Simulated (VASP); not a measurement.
# CoSi2 (Immm) in VASP: a series of runs, part 3 of 3

VASP 6.6.1.

### 5 Single point, PBE (strain +0.0150 x Voigt [0, 0, 0, 1, 0, 0])

The input, INCAR:

```
ALGO     = Normal         # electronic algorithm
EDIFF    = 1E-7           # SCF threshold, eV
ENCUT    = 520            # plane-wave cutoff, eV
GGA      = PE             # functional
ISIF     = 2              # what is computed and relaxed
ISMEAR   = 0              # smearing method
LASPH    = True           # aspherical terms in the spheres
LCHARG   = True           # write CHGCAR
LELF     = True           # ELF
LREAL    = False          # projectors in reciprocal space
LVHAR    = True         
LWAVE    = False          # write WAVECAR
NBANDS   = 16             # bands
NELM     = 80             # most SCF steps
PREC     = Accurate       # precision mode
SIGMA    = 0.15           # smearing width, eV
```

The input, KPOINTS:

```
k-points
0
Gamma
  16 16 16
```

The input, POSCAR:

```
CoSi2
1.0
    0.0000000000      2.7000386007      2.7000386007
    2.6799390578      0.0200995429      2.6799390578
    2.6799390578      2.6799390578      0.0200995429
Co Si
1 2
Direct
    0.0000000000      0.0000000000      0.0000000000
    0.2500000000      0.2500000000      0.2500000000
    0.7500000000      0.7500000000      0.7500000000
```

Potentials or basis: VASP PAW PBE potentials, release 64 (Co, Si).

On the command line:

```bash
> cat potpaw_PBE.64/Co/POTCAR potpaw_PBE.64/Si/POTCAR > POTCAR
> mpirun -np 1 vasp_std > vasp.out
```

OUTCAR:

```text
EDIFF = 1E-7
   ENCUT = 520
   GGA = PE
   ISIF = 2
   ISMEAR = 0
   LASPH = True
   LREAL = False
   NELM = 80
   PREC = Accurate

 ion  position               nearest neighbor table
   1  0.000  0.000  0.000-   3 2.31   3 2.31   2 2.31   2 2.31   3 2.33   2 2.33   3 2.33   2 2.33

   2  0.250  0.250  0.250-   1 2.31   1 2.31   1 2.33   1 2.33   3 2.68   3 2.68   3 2.68   3 2.68
                             3 2.68   3 2.68
   3  0.750  0.750  0.750-   1 2.31   1 2.31   1 2.33   1 2.33   2 2.68   2 2.68   2 2.68   2 2.68
                             2 2.68   2 2.68

  LATTYP: Found a body centered orthorhombic cell.
 ALAT       =     3.7615811157
 B/A-ratio  =     1.0151133501
 C/A-ratio  =     1.4249003147

  Lattice vectors:

 A1 = (  -2.6799390578,   2.6799390578,   0.0200995429)
 A2 = (  -2.6799390578,  -2.6799390578,  -0.0200995429)
 A3 = (   2.6799390578,   0.0200995429,   2.6799390578)

Analysis of symmetry for initial positions (statically):
=====================================================================
 Subroutine PRICEL returns:
 Original cell was already a primitive cell.

 Routine SETGRP: Setting up the symmetry group for a
 body centered orthorhombic supercell.

 Subroutine GETGRP returns: Found  8 space group operations
 (whereof  8 operations were pure point group operations)
 out of a pool of  8 trial point group operations.

The static configuration has the point symmetry D_2h.

Analysis of symmetry for dynamics (positions and initial velocities):
=====================================================================
 Subroutine PRICEL returns:
 Original cell was already a primitive cell.

 Routine SETGRP: Setting up the symmetry group for a
 body centered orthorhombic supercell.

 Subroutine GETGRP returns: Found  8 space group operations
 (whereof  8 operations were pure point group operations)
 out of a pool of  8 trial point group operations.

[... 121 lines left out ...]
     AMIX     =   0.40;   BMIX     =  1.00
     AMIX_MAG =   1.60;   BMIX_MAG =  1.00
  volume/ion in A,a.u.               =      12.83        86.59
  Fermi-wavevector in a.u.,A,eV,Ry     =   1.246707  2.355934 21.147237  1.554278
  Thomas-Fermi vector in A             =   2.380872
   LORBIT       =      0    0 simple, 1 ext, 2 COOP (PROOUT), +10 PAW based schemes
   GGA     = PE    functional components
   LHFCALC =     F    Hartree Fock is set to
   AEXX    =    0.0000 exact exchange contribution
   IVDW    =     0    specifies the selected vdW correction
   LEPSILON=     F    determine dielectric tensor
   LRPA    =     F    only Hartree local field effects (RPA)
 non-spin polarized calculation
 Gauss-broadening in eV      SIGMA  =   0.15
  energy-cutoff  :      520.00
  volume of cell :       38.49
 maximum number of plane-waves:      1048
   NGX = 15   NGY = 15   NGZ = 15

 number of electron      16.9999996 magnetization

 Free energy of the ion-electron system (eV)
  ---------------------------------------------------
  ext. energy  EPLUGINS =         0.00000000
  ---------------------------------------------------
  free energy    TOTEN  =       -19.29603756 eV

  energy without entropy =      -19.28432568  energy(sigma->0) =      -19.29018162

 E-fermi :  10.0504     XC(G=0): -11.7367

 val. band max:       10.0482197992   @ k =   0.1875  -0.3125   0.0625
 cond. band min:      10.0506055301   @ k =  -0.1250   0.3750   0.0625
 fundamental gap:      0.0023857309
 Fermi energy:        10.0503803801

 k-point     1 :       0.0000    0.0000    0.0000
  band No.  band energies     occupation
      1      -3.0439      2.00000
      2       5.9681      2.00000
      3       5.9953      2.00000
      4       6.0244      2.00000
      5       8.1640      2.00000
      6       8.1648      2.00000
[... 433 lines left out ...]
      3       6.0243      2.00000
      4       6.1784      2.00000
      5       7.9769      2.00000
      6       8.1558      2.00000
[... 8 lines left out ...]
     15      15.9237      0.00000
     16      16.4993      0.00000

 [... further k-points ...]

------------------------ aborting loop because EDIFF is reached ----------------------------------------

  FORCE on cell =-STRESS in cart. coord.  units (eV):
  Direction    XX          YY          ZZ          XY          YZ          ZX
  --------------------------------------------------------------------------------------
  -------------------------------------------------------------------------------------
  Total       -0.0263874     -0.0305479     -0.0305479      0.0000000     -0.5402670      0.0000000
  in kB       -1.0983134     -1.2714842     -1.2714842      0.0000000    -22.4873721      0.0000000
  external PRESSURE =      -1.2137606 kB  Pullay stress =       0.0000000 kB

 VOLUME and BASIS-vectors are now :
 -----------------------------------------------------------------------------
  energy-cutoff  :      520.00
  volume of cell :       38.49
      direct lattice vectors                 reciprocal lattice vectors
     0.000000000  2.700038601  2.700038601    -0.186571407  0.185182538  0.185182538
     2.679939058  0.020099543  2.679939058     0.186571407 -0.187981266  0.187981266
     2.679939058  2.679939058  0.020099543     0.186571407  0.187981266 -0.187981266

 POSITION                                       TOTAL-FORCE (eV/Angst)
 -----------------------------------------------------------------------------------
      0.00000      0.00000      0.00000        -0.000000      0.000000     -0.000000
      1.33997      1.35002      1.35002        -0.134574      0.000000      0.000000
      4.01991      4.05006      4.05006         0.134574     -0.000000     -0.000000
 -----------------------------------------------------------------------------------
    total drift:                               -0.000000     -0.000000      0.000000

  FREE ENERGIE OF THE ION-ELECTRON SYSTEM (eV)
  ---------------------------------------------------
  free  energy   TOTEN  =       -19.2960375624 eV

  energy  without entropy=      -19.2843256819  energy(sigma->0) =      -19.29018162
```

OSZICAR:

```text
N       E                     dE             d eps       ncg     rms          rms(c)
DAV:   1     0.595992699517E+02    0.59599E+02   -0.67942E+03 19968   0.101E+03
DAV:   2    -0.176210126105E+02   -0.77220E+02   -0.68958E+02 22432   0.201E+02
DAV:   3    -0.206646239354E+02   -0.30436E+01   -0.29907E+01 26016   0.443E+01
DAV:   4    -0.207164438832E+02   -0.51820E-01   -0.51793E-01 23760   0.555E+00
DAV:   5    -0.207180526764E+02   -0.16088E-02   -0.16087E-02 26496   0.101E+00    0.143E+01
DAV:   6    -0.244559952680E+02   -0.37379E+01   -0.24854E+01 21072   0.103E+02    0.180E+01
DAV:   7    -0.193229291399E+02    0.51331E+01   -0.11177E+01 25032   0.810E+01    0.317E+00
DAV:   8    -0.193290836476E+02   -0.61545E-02   -0.76222E-01 24224   0.583E+00    0.194E+00
DAV:   9    -0.192961079140E+02    0.32976E-01   -0.91727E-02 23208   0.564E+00    0.498E-01
DAV:  10    -0.192963039270E+02   -0.19601E-03   -0.75309E-03 27952   0.143E+00    0.168E-01
DAV:  11    -0.192960065314E+02    0.29740E-03   -0.10897E-03 25504   0.625E-01    0.337E-02
DAV:  12    -0.192960394622E+02   -0.32931E-04   -0.10220E-04 23584   0.733E-02    0.190E-02
DAV:  13    -0.192960370658E+02    0.23965E-05   -0.87382E-06 26552   0.460E-02    0.838E-03
DAV:  14    -0.192960374657E+02   -0.39993E-06   -0.11586E-06 30552   0.104E-02    0.319E-03
DAV:  15    -0.192960375624E+02   -0.96769E-07   -0.76006E-08 16688   0.502E-03
   1 F= -.19296038E+02 E0= -.19290182E+02  d E =-.117119E-01
```

stdout:

```text
POSCAR found type information on POSCAR CoSi
 POSCAR found :  2 types and       3 ions
 scaLAPACK will be used
 LDA part: xc-table for (Slater+PW92), standard interpolation
 POSCAR, INCAR and KPOINTS ok, starting setup
 FFT: planning ... GRIDC
 FFT: planning ... GRID_SOFT
 FFT: planning ... GRID
 WAVECAR not read
 entering main loop
```

Run time: 8.1 min. Hardware: 1 thread of Intel Xeon 8259CL, shared host; peak memory 0.46 GiB.

What came out:

- Free energy: -19.2960 eV
- Pressure: -0.1 GPa
- Largest force: 0.135 eV/Å
- Band gap on the k mesh: zero (an odd number of electrons rules out a gap without spin polarisation)

Forces in eV/Å, atoms in the order of the input:
```
Co   0.000  0.000  0.000
Si  -0.135  0.000  0.000
Si   0.135  0.000  0.000
```

Stress tensor (GPa, compression positive):
```
-0.11  0.00  0.00
 0.00 -0.13 -2.25
 0.00 -2.25 -0.13
```

Levels at points of the mesh, in eV from the Fermi level:
| k point | band 6 | band 7 | band 8 | band 9 | band 10 | band 11 | band 12 | band 13 |
| --- | --- | --- | --- | --- | --- | --- | --- | --- |
| (0.00, 0.00, 0.00) | -1.89 | 0.74 | 3.34 | 3.36 | 3.41 | 3.47 | 3.49 | 3.57 |
| (0.50, 0.00, 0.00) | -1.61 | -1.61 | -0.44 | -0.38 | 2.77 | 3.45 | 3.46 | 4.38 |
| (0.00, 0.50, 0.00) | -1.61 | -1.60 | -0.53 | -0.48 | 2.64 | 3.37 | 3.38 | 4.32 |
| (0.50, 0.50, 0.00) | -1.94 | -1.94 | -1.89 | -1.32 | 1.58 | 2.94 | 8.56 | 9.57 |
| (0.00, 0.50, 0.50) | -1.97 | -1.90 | -1.89 | -1.31 | 1.57 | 2.95 | 8.57 | 9.57 |

Caveat: the cell differs from its parent crystal (strain +0.0150 x Voigt [0, 0, 0, 1, 0, 0]); the run has no spin polarisation. Spin polarisation is off, so any magnetic state and its effect on volume and gap are missing.

### 6 Single point, PBE (strain +0.0525 x Voigt [0, 0, 0, 1, 0, 0])

The input, INCAR:

```
SYSTEM = CoSi2
PREC     = Accurate       ! precision mode
ENCUT    = 520            ! plane-wave cutoff, eV
EDIFF    = 1E-6           ! SCF threshold, eV
ISMEAR   = 0              ! smearing method
SIGMA    = 0.15           ! smearing width, eV
LREAL    = .False.        ! projectors in reciprocal space
LASPH    = .True.         ! aspherical terms in the spheres
NELM     = 80             ! most SCF steps
ALGO     = Normal         ! electronic algorithm
ISIF     = 2              ! what is computed and relaxed
LWAVE    = .False.        ! write WAVECAR
LCHARG   = .False.        ! write CHGCAR
GGA      = PE             ! functional
NBANDS   = 16             ! bands
```

The input, KPOINTS:

```
regular mesh
0
Gamma
  16 16 16
  0 0 0
```

The input, POSCAR:

```
CoSi2
1.0
    0.0000000000      2.7502874581      2.7502874581
    2.6799390578      0.0703484003      2.6799390578
    2.6799390578      2.6799390578      0.0703484003
Co Si
1 2
Direct
    0.0000000000      0.0000000000      0.0000000000
    0.2500000000      0.2500000000      0.2500000000
    0.7500000000      0.7500000000      0.7500000000
```

Potentials or basis: VASP PAW PBE potentials, release 64 (Co, Si).

On the command line:

```bash
> cat potpaw_PBE.64/Co/POTCAR potpaw_PBE.64/Si/POTCAR > POTCAR
> mpirun -np 1 vasp_std > vasp.out
```

Run time: 7.6 min. Hardware: 1 thread of Intel Xeon 8259CL, shared host; peak memory 0.47 GiB.

Results (log left out):

```yaml
Free_energy: -19.2506 eV
Pressure: 0.3 GPa
Largest_force: 0.478 eV/Å
Band_gap_on_the_k_mesh: zero (an odd number of electrons rules out a gap without spin polarisation)
```

Forces on the atoms (eV/Å):
```
Co   0.000  0.000  0.000
Si  -0.478  0.000  0.000
Si   0.478  0.000  0.000
```

Stress tensor (GPa, compression positive):
```
 0.47  0.00  0.00
 0.00  0.21 -7.80
 0.00 -7.80  0.21
```

Levels at points of the mesh, in eV from the Fermi level:
```tsv
k point	band 5	band 6	band 7	band 8	band 9	band 10	band 11	band 12	band 13	band 14
(0.00, 0.00, 0.00)	-1.89	-1.89	0.63	3.11	3.17	3.38	3.59	3.68	3.82	5.62
(0.50, 0.00, 0.00)	-2.04	-1.63	-1.61	-0.40	-0.17	2.95	3.48	3.57	4.53	9.57
(0.00, 0.50, 0.00)	-2.30	-1.61	-1.59	-0.71	-0.56	2.49	3.22	3.29	4.30	10.11
(0.50, 0.50, 0.00)	-3.64	-1.95	-1.94	-1.89	-1.33	1.57	2.94	8.49	9.48	9.58
(0.00, 0.50, 0.50)	-3.21	-2.07	-1.90	-1.82	-1.32	1.50	3.04	8.60	9.57	9.63
```

Caveat: the cell differs from its parent crystal (strain +0.0525 x Voigt [0, 0, 0, 1, 0, 0]); the run has no spin polarisation.

### 7 Overview

```tsv
cell	gap on the mesh (eV)	pressure (GPa)	largest force (eV/Å)
a = 3.676, b = 3.791, c = 3.791 Å, angles 62.0, 61.0, 61.0°, 3 atoms	none	0.6	0.55
a = 3.875, b = 3.790, c = 3.790 Å, angles 58.5, 59.3, 59.3°, 3 atoms	none	0.2	0.41
a = 3.733, b = 3.790, c = 3.790 Å, angles 61.0, 60.5, 60.5°, 3 atoms	none	0.0	0.27
a = 3.818, b = 3.790, c = 3.790 Å, angles 59.5, 59.8, 59.8°, 3 atoms	none	-0.1	0.13
a = 3.889, b = 3.791, c = 3.791 Å, angles 58.3, 59.1, 59.1°, 3 atoms	none	0.3	0.48
```

Alike in all rows: task single point; level PBE; potentials or basis VASP PAW PBE potentials, release 64 (Co, Si); no spin polarisation; k mesh 16 × 16 × 16; cutoff (eV) 520; smearing gaussian 0.15 eV.

Caveats: the run has no spin polarisation.

Absolute energies hang on the potentials; compare differences alone.
